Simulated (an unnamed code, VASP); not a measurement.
**BeTe: VASP beside the unnamed code**

File INCAR:

```
  ALGO = Normal
  EDIFF = 1E-6
  EDIFFG = -0.005
  ENCUT = 600
  GGA = PS
  IBRION = 2
  ISIF = 3
  ISMEAR = -1
  LASPH = T
  LCHARG = F
  LREAL = F
  LWAVE = F
  NELM = 100
  NSW = 60
  PREC = Accurate
  SIGMA = 0.08
```

Contents of KPOINTS:

```
k-points
0
Gamma
  15 15 15
```

POSCAR

```
BeTe
1.0
    0.0000000000      2.4723605563      2.4723605563
    2.4723605563      0.0000000000      2.4723605563
    2.4723605563      2.4723605563      0.0000000000
Be Te
1 1
Direct
    0.0000000000      0.0000000000      0.0000000000
    0.5000000000      0.5000000000      0.5000000000
```

Input for the unnamed code:

```yaml
crystal:
  lattice:
    - [0.0, 2.4723605563, 2.4723605563]
    - [2.4723605563, 0.0, 2.4723605563]
    - [2.4723605563, 2.4723605563, 0.0]
  atoms:
    - { symbol: Be, position: [0.0, 0.0, 0.0] }
    - { symbol: Te, position: [0.5, 0.5, 0.5] }
kpoints:
  mp_grid: { grid: [15, 15, 15] }
scf:
  occupations: { method: fermi_dirac, width: 0.08 }
hamiltonian:
  xc: pbesol
  pseudopotentials: { kind: paw }
output:
  forces: true
  stress: true
  write_density: true
  write_potential: true
  elf: true
  volumetric_format: npy
relax:
  f_tol: 0.005
  max_steps: 40
  cell: {}
```

Alike in both runs: task relaxation of cell and atoms; functional PBEsol; k mesh 15 × 15 × 15; occupations fermi-dirac, width 0.08 eV; no spin polarisation.

|  | VASP | unnamed code |
| --- | --- | --- |
| version | VASP 6.6.1 | unnamed code |
| potentials or method | VASP PAW PBE potentials, release 64 (Be, Te) | PAW with the unnamed code's default frozen-core files, scalar-relativistic |
| plane-wave cutoff (eV) | 600 | 420 |
| valence electrons in the cell | 8 | 18 |

```tsv
	VASP	unnamed code	unnamed code less VASP
relaxed volume (Å³/atom)	18.68	18.63	-0.056
relaxed cell length with the largest relative difference (Å)	3.752	3.749	-0.0038
```

VASP's potentials were made for PBE, not for PBEsol. VASP's potentials hold 8 valence electrons a cell and the unnamed code's 18, so a difference there can come from the potentials and not from the codes.

Neither program's run includes spin-orbit coupling. Noted on VASP's run: the volume moved by over 15 %.

Time and hardware:

- unnamed code: 13 s of wall time on 1 thread of an Arm Neoverse V2, started by `dft run input.yaml --threads 1 --pin off --max-ram 2048MiB --backend cpu --events-out ev --progress --plain --runs-dir out`.

Each time is that of a single run on a shared host, so it is rough. The unnamed code's time covers its whole relaxation, of 6 steps. The unnamed code was a development build.
